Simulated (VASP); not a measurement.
# NaLi3S2 in VASP: notebook

The runs below take NaLi3S2 through single point, with PBE+D3(BJ).

Program: VASP 6.6.1. These are calculated values, not measurements. Logs are shortened: lines on timing, memory, paths and dates and some standing lists are left out, and cuts for length are marked.

### Step 1. The cell of the first run

The cell holds a disordered packing, 24 atoms: a = 7.431 Å, b = 7.651 Å, c = 7.356 Å, α = 89.30°, β = 88.71°, γ = 88.82°.

### Step 2. Single point, PBE+D3(BJ)

Contents of INCAR:

```
ALGO = Normal
EDIFF = 1E-6
ENCUT = 520
GGA = PE
ISIF = 2
ISMEAR = -1
ISYM = 0
IVDW = 12
LASPH = True
LCHARG = False
LREAL = Auto
LWAVE = False
NBANDS = 74
NELM = 80
PREC = Accurate
SIGMA = 0.1551
```

Contents of KPOINTS:

```
Automatic mesh
0
Gamma
  1 1 1
  0.25 0.25 0.25
```

Contents of POSCAR:

```
NaLi3S2
1.0
    7.4298500000      0.0771240000      0.0832730000
    0.0771240000      7.6507920000      0.0452550000
    0.0832730000      0.0452550000      7.3555290000
Li S Na
12 8 4
Direct
   -0.0139027063      0.6361826158      0.4219503826
    0.3352881159      0.9078011636      0.4615702026
    0.2799696962      0.1154312032      0.7929177146
    0.9559999604      0.0404314952      0.3520163251
    0.0392691438      0.6696813043      0.0460731666
    0.4143515068      0.4379255885      0.7232342343
    0.2468997268      0.1559600777      0.1941661770
    0.4334558267      0.5718752523      0.2397646204
    0.6973820621      0.6588390522      0.5157563980
    0.0409342695      0.4203982438      0.7022531157
   -0.1853180310      0.1506805672      0.9137065382
    0.0391743153      0.9274508711     -0.0093908884
    0.1903040877      0.6704655106      0.6519903451
    0.2527447342      0.8093342631      0.1933092461
    0.6859585906      0.9239602981      0.5152816809
    0.0583951987      1.1399131168      0.6457888329
    0.9812037706      0.2688626946      0.1360753030
    0.4182363440      0.3469288201      1.0617986743
    0.7608255257      0.7411198545      0.1213399331
    0.6807263188      0.4056165772      0.6432791848
    0.7457396434      0.9129181972      0.7865503500
    0.4728985109      0.7527638425      0.9031839851
    0.7198275790      0.4510969279      0.9793890292
    0.6674887820      0.2368627349      0.3285179059
```

Potentials or basis: VASP PAW PBE potentials, release 64 (Li_sv, S, Na_pv).

On the command line:

```console
$ cat potpaw_PBE.64/Li_sv/POTCAR potpaw_PBE.64/S/POTCAR potpaw_PBE.64/Na_pv/POTCAR > POTCAR
$ mpirun -np 1 vasp_std > vasp.out
```

OUTCAR:

```text
EDIFF = 1E-6
   ENCUT = 520
   GGA = PE
   ISIF = 2
   ISMEAR = -1
   ISYM = 0
   IVDW = 12
   LASPH = True
   LREAL = Auto
   NELM = 80
   PREC = Accurate
 IVDW          = 12

 ion  position               nearest neighbor table
   1  0.986  0.636  0.422-   9 2.24  13 2.32
   2  0.335  0.908  0.462-  14 2.22  13 2.52  15 2.65
   3  0.280  0.115  0.793-  16 2.00
   4  0.956  0.040  0.352-  17 2.35  16 2.44  15 2.49   7 2.60  24 2.60
   5  0.039  0.670  0.046-  12 2.01  19 2.19  14 2.24
   6  0.414  0.438  0.723-  20 2.06  13 2.47  18 2.58
   7  0.247  0.156  0.194-  18 2.17  17 2.19   4 2.60  14 2.65
   8  0.433  0.572  0.240-  18 2.18  14 2.26
   9  0.697  0.659  0.516-  15 2.03  20 2.15   1 2.24
  10  0.041  0.420  0.702-  16 2.19  13 2.25
  11  0.815  0.151  0.914-  21 2.13  17 2.28  12 2.43  23 2.44  16 2.65
  12  0.039  0.927  0.991-   5 2.01  14 2.36  11 2.43  21 2.68  19 2.69
  13  0.190  0.670  0.652-  10 2.25   1 2.32   6 2.47   2 2.52
  14  0.253  0.809  0.193-   2 2.22   5 2.24   8 2.26  12 2.36   7 2.65  22 2.69
  15  0.686  0.924  0.515-   9 2.03  21 2.05   4 2.49   2 2.65  24 2.75
  16  0.058  0.140  0.646-   3 2.00  10 2.19   4 2.44  11 2.65
  17  0.981  0.269  0.136-   7 2.19  11 2.28   4 2.35  23 2.64  24 2.71
  18  0.418  0.347  0.062-   7 2.17   8 2.18  23 2.45   6 2.58
  19  0.761  0.741  0.121-   5 2.19  23 2.49  12 2.69  22 2.70  21 2.78
  20  0.681  0.406  0.643-   6 2.06   9 2.15  23 2.53  24 2.67
  21  0.746  0.913  0.787-  15 2.05  11 2.13  22 2.52  12 2.68  19 2.78
  22  0.473  0.753  0.903-  21 2.52  14 2.69  19 2.70
  23  0.720  0.451  0.979-  11 2.44  18 2.45  19 2.49  20 2.53  17 2.64
  24  0.667  0.237  0.329-   4 2.60  20 2.67  17 2.71  15 2.75

IMPORTANT INFORMATION: All symmetrisations will be switched off!
NOSYMM: (Re-)initialisation of all symmetry stuff for point group C_1.

----------------------------------------------------------------------------------------

                                     Primitive cell

  volume of cell :     418.0080

  direct lattice vectors                    reciprocal lattice vectors
     7.429850000  0.077124000  0.083273000     0.134623202 -0.001348107 -0.001515794
     0.077124000  7.650792000  0.045255000    -0.001348107  0.130723679 -0.000789017
     0.083273000  0.045255000  7.355529000    -0.001515794 -0.000789017  0.135974167

  length of vectors
     7.430716892  7.651314551  7.356139563     0.134638484  0.130733011  0.135984905

  position of ions in fractional coordinates (direct lattice)
     0.986097294  0.636182616  0.421950383
     0.335288116  0.907801164  0.461570203
     0.279969696  0.115431203  0.792917715
     0.955999960  0.040431495  0.352016325
     0.039269144  0.669681304  0.046073167
     0.414351507  0.437925589  0.723234234
[... 16 lines left out ...]
     0.719827579  0.451096928  0.979389029
     0.667488782  0.236862735  0.328517906

  ion indices of the primitive-cell ions
   primitive index   ion index
                 1           1
                 2           2
                 3           3
                 4           4
                 5           5
                 6           6
[... 16 lines left out ...]
                23          23
                24          24

----------------------------------------------------------------------------------------

 KPOINTS: Automatic mesh

Automatic generation of k-mesh.
 Grid dimensions read from file:
 generate k-points for:    1    1    1

 Generating k-lattice:

  Cartesian coordinates                     Fractional coordinates (reciprocal lattice)
     0.134623202 -0.001348107 -0.001515794     1.000000000  0.000000000  0.000000000
    -0.001348107  0.130723679 -0.000789017     0.000000000  1.000000000  0.000000000
    -0.001515794 -0.000789017  0.135974167     0.000000000  0.000000000  1.000000000

  Length of vectors
     0.134638484  0.130733011  0.135984905

  Shift w.r.t. Gamma in fractional coordinates (k-lattice)
     0.250000000  0.250000000  0.250000000

 Subroutine IBZKPT returns following result:
 ===========================================

 Found      1 irreducible k-points:

 Following reciprocal coordinates:
            Coordinates               Weight
  0.250000  0.250000  0.250000      2.000000
   k-points           NKPTS =      1   k-points in BZ     NKDIM =      1   number of bands    NBANDS=     74
   number of dos      NEDOS =    301   number of ions     NIONS =     24
   total plane-waves  NPLWV = 188160
   dimension x,y,z NGX =    56 NGY =   60 NGZ =   56
   dimension x,y,z NGXF=   112 NGYF=  120 NGZF=  112
   ions per type =              12   8   4
   NGX,Y,Z   is equivalent  to a cutoff of  12.53, 13.04, 12.66 a.u.
   NGXF,Y,Z  is equivalent  to a cutoff of  25.06, 26.07, 25.31 a.u.
 SYSTEM =  unknown system
   PREC   = accura    normal or accurate (medium, high low for compatibility)
   ISTART =      0    job   : 0-new  1-cont  2-samecut
   ICHARG =      2    charge: 1-file 2-atom 10-const
   ISPIN  =      1    spin polarized calculation?
   LNONCOLLINEAR =      F non collinear calculations
   LSORBIT =      F    spin-orbit coupling
   LASPH  =      T    aspherical Exc in radial PAW
   ENCUT  =  520.0 eV  38.22 Ry    6.18 a.u.  13.82 14.23 13.68*2*pi/ulx,y,z
   NELM   =     80;   NELMIN=  2; NELMDL= -5     # of ELM steps
   EDIFF  = 0.1E-05   stopping-criterion for ELM
   LREAL  =      T    real-space projection
   EDIFFG = 0.1E-04   stopping-criterion for IOM
   NSW    =      0    number of steps for IOM
   IBRION =     -1    ionic relax: 0-MD 1-quasi-New 2-CG
   NFREE  =      0    steps in history (QN), initial steepest desc. (CG)
   ISIF   =      2    stress and relaxation
   ISYM   =      0    0-nonsym 1-usesym 2-fastsym
   POTIM  = 0.5000    time-step for ionic-motion
   TEBEG  =    0.0;   TEEND  =   0.0 temperature during run
   PSTRESS=    0.0 pullay stress
   NELECT =     112.0000    total number of electrons
   NUPDOWN=      -1.0000    fix difference up-down
   EMIN   =  10.00;   EMAX   =-10.00  energy-range for DOS
   EFERMI =   0.00;   METHOD = LEGACY
   ISMEAR =    -1;   SIGMA  =   0.16  broadening in eV -4-tet -1-fermi 0-gaus
   EFERMI_NEDOS =   21; number of points for ismear=-14 and -15
   IALGO  =     38    algorithm
   IMIX   =      4    mixing-type and parameters
     AMIX     =   0.40;   BMIX     =  1.00
     AMIX_MAG =   1.60;   BMIX_MAG =  1.00
  volume/ion in A,a.u.               =      17.42       117.54
  Fermi-wavevector in a.u.,A,eV,Ry     =   1.055405  1.994427 15.155265  1.113881
  Thomas-Fermi vector in A             =   2.190602
   LORBIT       =      0    0 simple, 1 ext, 2 COOP (PROOUT), +10 PAW based schemes
   GGA     = PE    functional components
   LHFCALC =     F    Hartree Fock is set to
   AEXX    =    0.0000 exact exchange contribution
   IVDW    =    12    specifies the selected vdW correction
   LEPSILON=     F    determine dielectric tensor
   LRPA    =     F    only Hartree local field effects (RPA)
 non-spin polarized calculation
  energy-cutoff  :      520.00
  volume of cell :      418.01
 maximum number of plane-waves:     11255
 NGX is ok and might be reduce to    56

 number of electron     112.0000023 magnetization

 Free energy of the ion-electron system (eV)
  ---------------------------------------------------
  ext. energy  EPLUGINS =         0.00000000
  ---------------------------------------------------
  free energy    TOTEN  =       -79.09279014 eV

  energy without entropy =      -79.09032198  energy(sigma->0) =      -79.09155606

 E-fermi :   2.9213     XC(G=0):  -8.2775

 val. band max:        1.6351992926   @ k =   0.2500   0.2500   0.2500
 cond. band min:       4.1278906829   @ k =   0.2500   0.2500   0.2500
 fundamental gap:      2.4926913903
 Fermi energy:         2.9212718271

 k-point     1 :       0.2500    0.2500    0.2500
  band No.  band energies     occupation
      1     -44.8443      2.00000
      2     -44.5574      2.00000
      3     -44.3822      2.00000
      4     -43.9248      2.00000
      5     -43.5832      2.00000
      6     -43.5540      2.00000
[... 60 lines left out ...]
     67       6.7174      0.00000
     68       6.9829      0.00000
 [bands above 68 left out]

------------------------ aborting loop because EDIFF is reached ----------------------------------------

 Edisp (eV)   -6.08773

 E8    (eV) :    -2.4899

  FORCE on cell =-STRESS in cart. coord.  units (eV):
  Direction    XX          YY          ZZ          XY          YZ          ZX
  --------------------------------------------------------------------------------------
  -------------------------------------------------------------------------------------
  Total      11.14456    10.11947     9.05167    -0.85580     3.28350     5.21163
  in kB      42.71585    38.78677    34.69403    -3.28018    12.58529    19.97557
  external pressure =       38.73 kB  Pullay stress =        0.00 kB

 VOLUME and BASIS-vectors are now :
 -----------------------------------------------------------------------------
  energy-cutoff  :      520.00
  volume of cell :      418.01
      direct lattice vectors                 reciprocal lattice vectors
     7.429850000  0.077124000  0.083273000     0.134623202 -0.001348107 -0.001515794
     0.077124000  7.650792000  0.045255000    -0.001348107  0.130723679 -0.000789017
     0.083273000  0.045255000  7.355529000    -0.001515794 -0.000789017  0.135974167

 POSITION                                       TOTAL-FORCE (eV/Angst)
 -----------------------------------------------------------------------------------
      7.41076      4.96245      3.21457         0.624699      0.249848     -0.592801
      2.59959      6.99215      3.46410         0.240894     -0.281024      0.814691
      2.15506      0.94062      5.86087         1.665747      0.229964      1.344208
      7.13537      0.39899      2.67070        -0.075131     -0.406019      0.513062
      0.34725      5.12871      0.37247         0.583392     -1.987982     -0.244758
      3.17257      3.41516      5.37409        -1.443934      0.245952      0.334971
[... 16 lines left out ...]
      5.46456      3.55109      7.28428         0.706741      0.247393      0.014748
      5.00497      1.87853      2.48273        -0.305150     -0.113801      0.173105
 -----------------------------------------------------------------------------------
    total drift:                               -0.005118      0.002427      0.001463

  FREE ENERGIE OF THE ION-ELECTRON SYSTEM (eV)
  ---------------------------------------------------
  free  energy   TOTEN  =       -85.1805201497 eV

  energy  without entropy=      -85.1780519956  energy(sigma->0) =      -85.17928607
```

Run time: 47 s. Hardware: 1 thread of Intel Xeon 6975P-C (Granite Rapids), shared host; peak memory 0.43 GiB.

What came out:

```
Free energy                : -85.1805 eV
Largest force              : 5.455 eV/Å
Dispersion energy per atom : -0.254 eV
```

Forces on the atoms (eV/Å):
```
Li   0.625  0.250 -0.593
Li   0.241 -0.281  0.815
Li   1.666  0.230  1.344
Li  -0.075 -0.406  0.513
Li   0.583 -1.988 -0.245
Li  -1.444  0.246  0.335
Li   0.136 -0.325  0.208
Li   0.013  0.356  0.509
Li  -0.775 -0.828 -0.302
Li  -0.532  0.053  0.201
Li   0.273  1.334 -0.230
Li   0.305  0.921  0.127
S    0.202 -0.105  0.787
S   -0.675  1.128 -0.557
S   -2.417  1.452 -4.669
S   -0.567 -0.881 -0.725
S   -0.681 -0.401 -0.268
S    0.095 -0.768 -0.717
S    0.245  1.118 -0.155
S    1.439 -0.050 -0.558
Na   1.776 -0.811  4.098
Na  -0.836 -0.380 -0.104
Na   0.707  0.247  0.015
Na  -0.305 -0.114  0.173
```

Caveat: the k points lie up to 0.85 Å⁻¹ apart, too coarse for converged energies, forces and pressures; the cutoff is under 1.25 times the usual one of these potentials, so pressure, stress and relaxed cells hold a basis-set (Pulay) error; the atoms stand as in a frame of molecular dynamics.

### Step 3. Single point, PBE+D3(BJ)

Contents of INCAR:

```
ALGO     = Normal         # electronic algorithm
EDIFF    = 1E-6           # SCF threshold, eV
ENCUT    = 520            # plane-wave cutoff, eV
GGA      = PE             # functional
ISIF     = 2              # what is computed and relaxed
ISMEAR   = -1             # smearing method
ISYM     = 0            
IVDW     = 12             # dispersion correction
LASPH    = T              # aspherical terms in the spheres
LCHARG   = T              # write CHGCAR
LELF     = T              # ELF
LREAL    = Auto         
LVHAR    = T            
LWAVE    = F              # write WAVECAR
NBANDS   = 74             # bands
NELM     = 80             # most SCF steps
PREC     = Accurate       # precision mode
SIGMA    = 0.1551         # smearing width, eV
```

KPOINTS is that of step 2.

Contents of POSCAR:

```
NaLi3S2
1.0
    7.4298500000      0.0771240000      0.0832730000
    0.0771240000      7.6507920000      0.0452550000
    0.0832730000      0.0452550000      7.3555290000
Li S Na
12 8 4
Direct
   -0.0284702383      0.7098680139      0.0894976725
    0.2098246851      0.8050702745      0.6039391339
    0.4770798699      0.0246566615      0.9930770840
    0.9553943942     -0.3376395310      0.4154896704
    0.1596609354      0.3466911168     -0.1448969818
    0.3098315822      0.1424396077      0.7341672217
    0.2774540961      0.0628931041      0.4061114214
    0.2045983477      0.4890834475      0.2652707929
    0.4601497627      0.7225770607      0.4112167492
   -0.1087983983      0.3780017628      0.3521402063
   -0.2537508496      0.2043465417      0.6530415272
    0.1083969985      1.1098389809      0.0208992030
    0.0911579988      0.5107943248      0.6503457471
    0.2348467278      0.8785256782      0.1990155880
    0.5108628735      0.9496125192      0.7171659851
    0.0136837099      1.0804133107      0.7125874172
    0.9931754807      0.3630125295      0.1098216275
    0.4632944088      0.3259926144      1.0163340106
    0.7178228499      0.8269672049      0.2363176512
    0.6448581362      0.4228939129      0.4765350887
    0.8715667554      0.7872849010      0.7622420418
    0.2421833160      0.7514021803      0.8287938180
    0.6204877721      0.6063641024      1.0019418201
    0.6669256693      0.1860200034      0.2197916375
```

Potentials or basis: VASP PAW PBE potentials, release 64 (Li_sv, S, Na_pv).

On the command line:

```console
$ cat potpaw_PBE.64/Li_sv/POTCAR potpaw_PBE.64/S/POTCAR potpaw_PBE.64/Na_pv/POTCAR > POTCAR
$ mpirun -np 1 vasp_std > vasp.out
```

Wall time 48 s (1 thread of Intel Xeon 6975P-C (Granite Rapids), shared host); peak memory 0.43 GiB.

The run converged. Its results:

```
Free energy                : -84.7237 eV
Largest force              : 3.864 eV/Å
Dispersion energy per atom : -0.254 eV
```

Forces in eV/Å, atoms in the order of the input:
```
Li   0.045 -0.016  0.708
Li  -0.477  1.001 -2.704
Li   0.263 -0.175  1.249
Li  -1.185  0.565 -0.036
Li   0.324  0.175  1.233
Li   0.469  1.019 -0.179
Li   0.141  1.115  0.350
Li   1.569 -0.372 -0.073
Li   1.440 -0.296 -0.298
Li  -0.074 -0.357  2.311
Li  -0.809  0.072  0.423
Li  -0.264 -0.726  0.681
S   -0.099  2.347 -2.389
S   -0.468 -1.818 -0.291
S    0.170 -1.901 -1.928
S    1.796 -0.789 -0.223
S    0.034  1.138 -1.687
S   -2.390 -0.479 -1.216
S    0.780  0.502 -0.381
S   -1.579  0.737  0.705
Na  -1.663 -0.108 -0.439
Na   1.309 -0.713  3.565
Na  -0.164 -0.271 -0.063
Na   0.831 -0.648  0.680
```

Levels at points of the mesh, in eV from the Fermi level:
```
           k point  band 54  band 55  band 56  band 57  band 58  band 59
(0.25, 0.25, 0.25)    -1.61    -1.27    -0.97     0.95     1.57     1.86
```

Caveat: the k points lie up to 0.85 Å⁻¹ apart, too coarse for converged energies, forces and pressures; the cutoff is under 1.25 times the usual one of these potentials, so pressure, stress and relaxed cells hold a basis-set (Pulay) error; atoms lie so close that the PAW spheres overlap strongly, which falsifies energies and pressures; the atoms stand as in a frame of molecular dynamics.

(Part 1 of 2 ends here.)
